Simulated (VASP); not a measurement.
Input of a VASP 6.6.1 run:

Contents of INCAR:

```
SYSTEM = Ti3SiPd
ALGO = Normal
EDIFF = 1E-6
ENCUT = 500
GGA = PE
GGA_COMPAT = .False.
ISIF = 2
ISMEAR = 0
LASPH = .True.
LCHARG = .True.
LELF = .True.
LREAL = .False.
LVHAR = .True.
LWAVE = .False.
NBANDS = 33
NELM = 120
PREC = Accurate
SIGMA = 0.1
```

The input KPOINTS:

```
k-points
0
Gamma
  4 4 4
  0 0 0
```

Contents of POSCAR:

```
Ti3SiPd
1.0
    4.5066926122      0.0000000000      0.0000000000
    0.0000000000      4.5066926122      0.0000000000
    0.0000000000      0.0000000000      4.8992114180
Ti Si Pd
3 1 1
Direct
    0.5000000000      0.0000000000      0.3788806895
    0.0000000000      0.5000000000      0.3788806895
    0.5000000000      0.5000000000      0.7169285430
    0.5000000000      0.5000000000      0.2083189015
    0.0000000000      0.0000000000      0.7076877765
```

Potentials or basis: VASP PAW PBE potentials, release 64 (Ti_sv, Si, Pd).

The run is started by

```sh
$ cat potpaw_PBE.64/Ti_sv/POTCAR potpaw_PBE.64/Si/POTCAR potpaw_PBE.64/Pd/POTCAR > POTCAR
$ mpirun -np 1 vasp_std > vasp.out
```

Q: Estimate the largest force.

A: 0.047 eV/Å.

Q: Predict the pressure.

A: 0.0 GPa.

Q: Estimate the band gap on the k mesh.

A: Zero (bands 25 and 26 overlap by 0.52 eV).

Stress tensor (GPa, compression positive):
```
-0.15  0.00  0.00
 0.00 -0.15  0.00
 0.00  0.00  0.41
```

Time and hardware: the PBE single point behind this (5 atoms in its input) took 2.2 min on one MPI rank of Intel Xeon 8481C. The host was shared, so the time is rough.
